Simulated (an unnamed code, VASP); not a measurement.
**Two plane-wave programs on LuAlN2**

```
Al Lu N
1.0
     1.58228    0.91353    5.08650
    -1.58228    0.91353    5.08650
     0.00000   -1.82706    5.08650
Al Lu N
1 1 2
Direct
  0.00000 0.00000 0.00000
  0.50000 0.50000 0.50000
  0.25946 0.25946 0.25946
  0.74054 0.74054 0.74054
```

Alike in both runs: task single point; functional PBE; k mesh 8 × 8 × 8; no spin polarisation.

```csv
,VASP,unnamed code
version,VASP 6.6.1,unnamed code
potentials or method,"VASP PAW PBE potentials, release 64 (Al, Lu, N)","plane waves, PAW"
plane-wave cutoff (eV),520,420
occupations,"gaussian, width 0.01 eV",fixed
valence electrons in the cell,38,38
```

The unnamed code gave:

```
gap on the k mesh at the Fermi level (eV) : 0.69
pressure (GPa)                            : 0.0
rms of the force components (eV/Å)        : 0.000
```

Task: What did VASP give for the same quantities?

Result: gap on the k mesh at the Fermi level (eV): 0.69; pressure (GPa): 0.7; rms of the force components (eV/Å): 0.029.

Atom by atom the forces differ by 0.030 eV/Å (rms over components).

Spin-orbit coupling is off throughout.

Run times:

|  | VASP | unnamed code |
| --- | --- | --- |
| wall time | not given | 1.9 s |
| run on | 1 core | 2 threads |
| processor | Intel Xeon Platinum 8488C (Sapphire Rapids) | Arm Neoverse V2 |
| launch command | `mpirun -np 1 vasp_std > vasp.out` | `dft run input.yaml --threads 2 --pin off --max-ram 2764MiB --backend cpu --events-out ev --progress --plain --runs-dir out` |

Each time is that of a single run on a host shared with other jobs, which can slow it. A run may also have computed things that aren't shown. The unnamed code was a development build.
